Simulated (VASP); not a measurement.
# Mg8O9 (a cell with a defect) in VASP: single point with PBE

Aim: the single point of Mg8O9 (a cell with a defect) with PBE.

Everything below comes from runs of VASP 6.6.1. Logs are shortened: lines on timing, memory, paths and dates and some standing lists are left out, and cuts for length are marked.

## 1. The cell of the first run

The cell holds a defect, 17 atoms: a = 5.414 Å, b = 5.414 Å, c = 5.414 Å, α = 60.00°, β = 60.00°, γ = 60.00°.

## 2. Single point, PBE, collinear spin

Contents of INCAR:

```
PREC     = Accurate       # precision mode
ENCUT    = 620            # plane-wave cutoff, eV
EDIFF    = 1E-6           # SCF threshold, eV
ISMEAR   = -1             # smearing method
SIGMA    = 0.05           # smearing width, eV
LREAL    = Auto         
LASPH    = True           # aspherical terms in the spheres
NELM     = 200            # most SCF steps
ALGO     = Normal         # electronic algorithm
ISIF     = 2              # what is computed and relaxed
LWAVE    = False          # write WAVECAR
LCHARG   = False          # write CHGCAR
ISPIN    = 2              # spin polarisation
MAGMOM   = 0 0 0 0 0 0 0 0 0 0 0 0 0 0 0 0 1 # initial moments
LORBIT   = 11             # projections on sites
GGA      = PE             # functional
NBANDS   = 85             # bands
GGA_COMPAT= False
```

Contents of KPOINTS:

```
regular mesh
0
Gamma
  2 2 2
```

Contents of POSCAR:

```
Mg8O9
1.0
    0.0000000000      3.8280000000      3.8280000000
    3.8280000000      0.0000000000      3.8280000000
    3.8280000000      3.8280000000      0.0000000000
Mg O
8 9
Direct
   -0.0038735874     -0.0045265795      0.0189476876
    0.0028922484      0.0022783875      0.5122097310
    0.0334828035      0.4810524425     -0.0098274889
    0.0334656814      0.4810729216      0.5249965230
    0.4817131495      0.0328154313     -0.0097842739
    0.4817272901      0.0328364946      0.5249953027
    0.5122962564      0.5116922949      0.0027939484
    0.5191945166      0.5185455030      0.4958805608
    0.2576125887      0.2569884556      0.2575554297
    0.2576460008      0.2569936216      0.7575374631
    0.2575573361      0.7569604728      0.2575288317
    0.2575815073      0.7569397301      0.7574979601
    0.7576006971      0.2569454257      0.2575003602
    0.7575609337      0.2569563819      0.7575144579
    0.7577494499      0.7570185953      0.1350396051
    0.7575842927      0.7569368358      0.7575966685
    0.7576238352      0.7570010854      0.3799489330
```

Potentials or basis: VASP PAW PBE potentials, release 64 (Mg_sv, O).

On the command line:

```
> cat potpaw_PBE.64/Mg_sv/POTCAR potpaw_PBE.64/O/POTCAR > POTCAR
> mpirun -np 1 vasp_std > vasp.out
```

OUTCAR:

```text
PREC = Accurate
   ENCUT = 620
   EDIFF = 1E-6
   ISMEAR = -1
   LREAL = Auto
   LASPH = True
   NELM = 200
   ISIF = 2
   ISPIN = 2
   LORBIT = 11
   GGA = PE

 ion  position               nearest neighbor table
   1  0.996  0.995  0.019-  12 1.92  14 1.92  11 1.92  13 1.92  15 1.94  17 1.94  10 2.00
   2  0.003  0.002  0.512-  16 1.88  12 1.91  14 1.91  11 1.91  13 1.91   9 1.95
   3  0.033  0.481  0.990-  15 1.69  10 1.75   9 1.89  12 1.92  13 1.92  16 1.95
   4  0.033  0.481  0.525-  17 1.69  10 1.75   9 1.89  11 1.92  14 1.92  16 1.95
   5  0.482  0.033  0.990-  15 1.69  10 1.75   9 1.89  14 1.92  11 1.92  16 1.95
   6  0.482  0.033  0.525-  17 1.69  10 1.75   9 1.89  13 1.92  12 1.92  16 1.95
   7  0.512  0.512  0.003-  16 1.88  11 1.91  13 1.91  12 1.91  14 1.91   9 1.95
   8  0.519  0.519  0.496-  13 1.92  11 1.92  14 1.92  12 1.92  17 1.94  15 1.94  10 2.00
   9  0.258  0.257  0.258-   5 1.89   3 1.89   4 1.89   6 1.89   7 1.95   2 1.95
  10  0.258  0.257  0.758-   3 1.75   6 1.75   4 1.75   5 1.75   1 2.00   8 2.00
  11  0.258  0.757  0.258-   2 1.91   7 1.91   8 1.92   1 1.92   4 1.92   5 1.92
  12  0.258  0.757  0.757-   2 1.91   7 1.91   1 1.92   8 1.92   3 1.92   6 1.92
  13  0.758  0.257  0.258-   2 1.91   7 1.91   8 1.92   1 1.92   3 1.92   6 1.92
  14  0.758  0.257  0.758-   2 1.91   7 1.91   1 1.92   8 1.92   5 1.92   4 1.92
  15  0.758  0.757  0.135-  17 1.33   3 1.69   5 1.69   1 1.94   8 1.94
  16  0.758  0.757  0.758-   7 1.88   2 1.88   6 1.95   4 1.95   3 1.95   5 1.95
  17  0.758  0.757  0.380-  15 1.33   6 1.69   4 1.69   8 1.94   1 1.94

  LATTYP: Found a face centered cubic cell.
 ALAT       =     7.6560000000

  Lattice vectors:

 A1 = (   0.0000000000,   3.8280000000,   3.8280000000)
 A2 = (   3.8280000000,   0.0000000000,   3.8280000000)
 A3 = (   3.8280000000,   3.8280000000,   0.0000000000)

Analysis of symmetry for initial positions (statically):
=====================================================================
 Subroutine PRICEL returns:
 Original cell was already a primitive cell.

 Routine SETGRP: Setting up the symmetry group for a
 face centered cubic supercell.

 Subroutine GETGRP returns: Found  1 space group operations
 (whereof  1 operations were pure point group operations)
 out of a pool of 48 trial point group operations.

The static configuration has the point symmetry C_1 .

Analysis of symmetry for dynamics (positions and initial velocities):
=====================================================================
 Subroutine PRICEL returns:
 Original cell was already a primitive cell.

 Routine SETGRP: Setting up the symmetry group for a
 face centered cubic supercell.

 Subroutine GETGRP returns: Found  1 space group operations
 (whereof  1 operations were pure point group operations)
 out of a pool of 48 trial point group operations.

The dynamic configuration has the point symmetry C_1 .

Analysis of structural, dynamic, and magnetic symmetry:
=====================================================================
 Subroutine PRICEL returns:
 Original cell was already a primitive cell.

 Routine SETGRP: Setting up the symmetry group for a
 face centered cubic supercell.

 Subroutine GETGRP returns: Found  1 space group operations
 (whereof  1 operations were pure point group operations)
 out of a pool of 48 trial point group operations.

The overall configuration has the point symmetry C_1 .

 Subroutine INISYM returns: Found  1 space group operations
 (whereof  1 operations are pure point group operations),
 and found     1 'primitive' translations

----------------------------------------------------------------------------------------

                                     Primitive cell

  volume of cell :     112.1878

  direct lattice vectors                    reciprocal lattice vectors
     0.000000000  3.828000000  3.828000000    -0.130616510  0.130616510  0.130616510
     3.828000000  0.000000000  3.828000000     0.130616510 -0.130616510  0.130616510
     3.828000000  3.828000000  0.000000000     0.130616510  0.130616510 -0.130616510

  length of vectors
     5.413609517  5.413609517  5.413609517     0.226234432  0.226234432  0.226234432

  position of ions in fractional coordinates (direct lattice)
     0.996126413  0.995473420  0.018947688
     0.002892248  0.002278387  0.512209731
     0.033482804  0.481052443  0.990172511
     0.033465681  0.481072922  0.524996523
     0.481713150  0.032815431  0.990215726
[... 77 lines left out ...]
 SYSTEM =  unknown system
   PREC   = accura    normal or accurate (medium, high low for compatibility)
   ISTART =      0    job   : 0-new  1-cont  2-samecut
   ICHARG =      2    charge: 1-file 2-atom 10-const
   ISPIN  =      2    spin polarized calculation?
   LNONCOLLINEAR =      F non collinear calculations
   LSORBIT =      F    spin-orbit coupling
   LASPH  =      T    aspherical Exc in radial PAW
   ENCUT  =  620.0 eV  45.57 Ry    6.75 a.u.  10.99 10.99 10.99*2*pi/ulx,y,z
   NELM   =    200;   NELMIN=  2; NELMDL= -5     # of ELM steps
   EDIFF  = 0.1E-05   stopping-criterion for ELM
   LREAL  =      T    real-space projection
   EDIFFG = 0.1E-04   stopping-criterion for IOM
   NSW    =      0    number of steps for IOM
   IBRION =     -1    ionic relax: 0-MD 1-quasi-New 2-CG
   NFREE  =      0    steps in history (QN), initial steepest desc. (CG)
   ISIF   =      2    stress and relaxation
   ISYM   =      2    0-nonsym 1-usesym 2-fastsym
   POTIM  = 0.5000    time-step for ionic-motion
   TEBEG  =    0.0;   TEEND  =   0.0 temperature during run
   PSTRESS=    0.0 pullay stress
   NELECT =     134.0000    total number of electrons
   NUPDOWN=      -1.0000    fix difference up-down
   EMIN   =  10.00;   EMAX   =-10.00  energy-range for DOS
   EFERMI =   0.00;   METHOD = LEGACY
   ISMEAR =    -1;   SIGMA  =   0.05  broadening in eV -4-tet -1-fermi 0-gaus
   EFERMI_NEDOS =   21; number of points for ismear=-14 and -15
   IALGO  =     38    algorithm
   IMIX   =      4    mixing-type and parameters
     AMIX     =   0.40;   BMIX     =  1.00
     AMIX_MAG =   1.60;   BMIX_MAG =  1.00
  volume/ion in A,a.u.               =       6.60        44.53
  Fermi-wavevector in a.u.,A,eV,Ry     =   1.736979  3.282414 41.050072  3.017095
  Thomas-Fermi vector in A             =   2.810290
   LORBIT       =     11    0 simple, 1 ext, 2 COOP (PROOUT), +10 PAW based schemes
   GGA     = PE    functional components
   LHFCALC =     F    Hartree Fock is set to
   AEXX    =    0.0000 exact exchange contribution
   IVDW    =     0    specifies the selected vdW correction
   LEPSILON=     F    determine dielectric tensor
   LRPA    =     F    only Hartree local field effects (RPA)
 spin polarized calculation
  energy-cutoff  :      620.00
  volume of cell :      112.19
 maximum number of plane-waves:      3940
 NGX is ok and might be reduce to    48
   NGX = 21   NGY = 21   NGZ = 21

 number of electron     133.9999971 magnetization       0.0000147

 number of electron     133.9999971 magnetization      -0.0000163

 Free energy of the ion-electron system (eV)
  ---------------------------------------------------
  ext. energy  EPLUGINS =         0.00000000
  ---------------------------------------------------
  free energy    TOTEN  =       -81.17116609 eV

  energy without entropy =      -81.17116609  energy(sigma->0) =      -81.17116609

 E-fermi :   8.6187     XC(G=0): -13.2120

 val. band max:        7.3991341673   @ k =   0.5000   0.5000   0.0000
 cond. band min:      13.8284788493   @ k =   0.0000   0.0000   0.0000
 fundamental gap:      6.4293446820
 Fermi energy:         8.6187040685

 spin component 1

 k-point     1 :       0.0000    0.0000    0.0000
  band No.  band energies     occupation
      1     -65.9452      1.00000
      2     -65.9439      1.00000
      3     -65.4201      1.00000
      4     -65.3950      1.00000
      5     -65.3904      1.00000
      6     -65.3878      1.00000
[... 645 lines left out ...]
     78      19.0166      0.00000
     79      19.0181      0.00000
 Fermi energy:         8.6187040685

 spin component 2

 k-point     1 :       0.0000    0.0000    0.0000
  band No.  band energies     occupation
      1     -65.9452      1.00000
      2     -65.9439      1.00000
      3     -65.4201      1.00000
      4     -65.3950      1.00000
      5     -65.3904      1.00000
      6     -65.3878      1.00000
[... 645 lines left out ...]
     78      19.0166      0.00000
     79      19.0181      0.00000
 [bands above 79 left out]

------------------------ aborting loop because EDIFF is reached ----------------------------------------

  FORCE on cell =-STRESS in cart. coord.  units (eV):
  Direction    XX          YY          ZZ          XY          YZ          ZX
  --------------------------------------------------------------------------------------
  -------------------------------------------------------------------------------------
  Total      100.1717781    100.1443756     72.4187010      1.2968521     -0.0066766     -0.0073448
  in kB     1430.5735208   1430.1821795   1034.2261863     18.5206081     -0.0953498     -0.1048921
  external PRESSURE =    1298.3272955 kB  Pullay stress =       0.0000000 kB

 VOLUME and BASIS-vectors are now :
 -----------------------------------------------------------------------------
  energy-cutoff  :      620.00
  volume of cell :      112.19
      direct lattice vectors                 reciprocal lattice vectors
     0.000000000  3.828000000  3.828000000    -0.130616510  0.130616510  0.130616510
     3.828000000  0.000000000  3.828000000     0.130616510 -0.130616510  0.130616510
     3.828000000  3.828000000  0.000000000     0.130616510  0.130616510 -0.130616510

 POSITION                                       TOTAL-FORCE (eV/Angst)
 -----------------------------------------------------------------------------------
      3.88320      3.88570      7.62384         0.003818      0.002018      0.039896
      1.96946      1.97181      0.01979        -0.000403      0.000525      0.001858
      5.63185      3.91855      1.96964        -0.033871      0.015527      0.001325
      3.85123      2.13779      1.96965        -0.017147      0.027716      0.000614
      3.91616      5.63454      1.96962         0.014201     -0.033319      0.000905
      2.13538      3.85373      1.96975         0.026938     -0.018565     -0.000209
[... 9 lines left out ...]
      5.79763      5.80011      5.79759        -0.000868     -0.001791      0.002278
      4.35224      4.35463      5.79798         0.252286      0.252776     -0.001288
 -----------------------------------------------------------------------------------
    total drift:                               -0.000852      0.003524      0.002561

  FREE ENERGIE OF THE ION-ELECTRON SYSTEM (eV)
  ---------------------------------------------------
  free  energy   TOTEN  =       -81.1711660950 eV

  energy  without entropy=      -81.1711660949  energy(sigma->0) =      -81.17116609

 total charge

# of ion       s       p       d       tot
------------------------------------------
    1        2.092   6.063   0.085   8.240
    2        2.097   6.069   0.083   8.249
    3        2.115   6.102   0.110   8.328
    4        2.115   6.102   0.110   8.328
    5        2.115   6.102   0.110   8.328
    6        2.115   6.102   0.110   8.328
[... 9 lines left out ...]
   16        1.557   3.763   0.000   5.320
   17        1.616   3.758   0.000   5.373
--------------------------------------------------
tot         30.958  82.604   0.778 114.340

 magnetization (x)

# of ion       s       p       d       tot
------------------------------------------
    1       -0.000   0.000  -0.000  -0.000
    2       -0.000   0.000  -0.000  -0.000
    3       -0.000   0.000   0.000  -0.000
    4       -0.000  -0.000  -0.000  -0.000
    5       -0.000   0.000   0.000   0.000
    6       -0.000  -0.000  -0.000  -0.000
[... 9 lines left out ...]
   16       -0.000  -0.000   0.000  -0.000
   17        0.000   0.000   0.000   0.000
--------------------------------------------------
tot         -0.000  -0.000   0.000  -0.000
```

It took 6.5 min on 1 thread of Intel Xeon Platinum 8488C (Sapphire Rapids), shared host; peak memory 0.45 GiB.

What came out:

```
Free energy                                           : -81.1712 eV
Pressure                                              : 129.8 GPa
Largest force                                         : 0.357 eV/Å
Band gap on the k mesh                                : 6.43 eV
Net moment                                            : 0.00 μB per cell
Valence electrons inside the program's atomic spheres : Mg 8.24, 8.25, 8.33 (each value once); O 5.31, 5.43, 5.37, 5.32 (each value once)
```

Forces on the atoms (eV/Å):
```
Mg   0.004  0.002  0.040
Mg   0.000  0.001  0.002
Mg  -0.034  0.016  0.001
Mg  -0.017  0.028  0.001
Mg   0.014 -0.033  0.001
Mg   0.027 -0.019  0.000
Mg  -0.001  0.000 -0.011
Mg   0.004  0.003 -0.047
O   -0.001  0.001 -0.004
O   -0.002  0.000 -0.002
O   -0.001  0.004  0.007
O   -0.001  0.002  0.008
O    0.002  0.000  0.004
O    0.001  0.000  0.006
O   -0.247 -0.255 -0.007
O   -0.001 -0.002  0.002
O    0.252  0.253 -0.001
```

Levels at points of the mesh, in eV from the valence-band top:
Spin up:
```tsv
k point	band 63	band 64	band 65	band 66	band 67	band 68	band 69	band 70	band 71	band 72
(0.00, 0.00, 0.00)	-2.18	-1.96	-1.62	-1.61	-1.51	6.43	7.33	7.48	7.58	7.89
(0.50, 0.00, 0.00)	-2.28	-2.03	-1.93	-1.89	-0.30	7.99	8.20	8.79	9.26	9.37
(0.00, 0.50, 0.00)	-2.28	-2.03	-1.93	-1.89	-0.30	7.99	8.20	8.79	9.26	9.37
(0.00, 0.00, 0.50)	-2.19	-2.08	-1.26	-0.93	-0.75	6.50	8.27	8.35	9.22	9.41
(0.50, 0.50, 0.50)	-2.19	-2.08	-1.26	-0.93	-0.75	6.50	8.27	8.35	9.22	9.41
(0.50, 0.50, 0.00)	-2.45	-2.38	-2.34	-0.69	0.00	7.98	9.41	9.80	10.09	10.12
(0.00, 0.50, 0.50)	-2.63	-2.14	-1.29	-0.79	-0.76	6.53	9.77	9.86	9.98	10.03
(0.50, 0.00, 0.50)	-2.63	-2.14	-1.29	-0.79	-0.76	6.54	9.77	9.86	9.98	10.03
```
Spin down:
| k point | band 63 | band 64 | band 65 | band 66 | band 67 | band 68 | band 69 | band 70 | band 71 | band 72 |
| --- | --- | --- | --- | --- | --- | --- | --- | --- | --- | --- |
| (0.00, 0.00, 0.00) | -2.18 | -1.96 | -1.62 | -1.61 | -1.51 | 6.43 | 7.33 | 7.48 | 7.58 | 7.89 |
| (0.50, 0.00, 0.00) | -2.28 | -2.03 | -1.93 | -1.89 | -0.30 | 7.99 | 8.20 | 8.79 | 9.26 | 9.37 |
| (0.00, 0.50, 0.00) | -2.28 | -2.03 | -1.93 | -1.89 | -0.30 | 7.99 | 8.20 | 8.79 | 9.26 | 9.37 |
| (0.00, 0.00, 0.50) | -2.19 | -2.08 | -1.26 | -0.93 | -0.75 | 6.50 | 8.27 | 8.35 | 9.22 | 9.41 |
| (0.50, 0.50, 0.50) | -2.19 | -2.08 | -1.26 | -0.93 | -0.75 | 6.50 | 8.27 | 8.35 | 9.22 | 9.41 |
| (0.50, 0.50, 0.00) | -2.45 | -2.38 | -2.34 | -0.69 | 0.00 | 7.98 | 9.41 | 9.80 | 10.09 | 10.12 |
| (0.00, 0.50, 0.50) | -2.63 | -2.14 | -1.29 | -0.79 | -0.76 | 6.53 | 9.77 | 9.86 | 9.98 | 10.03 |
| (0.50, 0.00, 0.50) | -2.63 | -2.14 | -1.29 | -0.79 | -0.76 | 6.53 | 9.77 | 9.86 | 9.98 | 10.03 |

Caveat: the k points lie up to 0.71 Å⁻¹ apart.
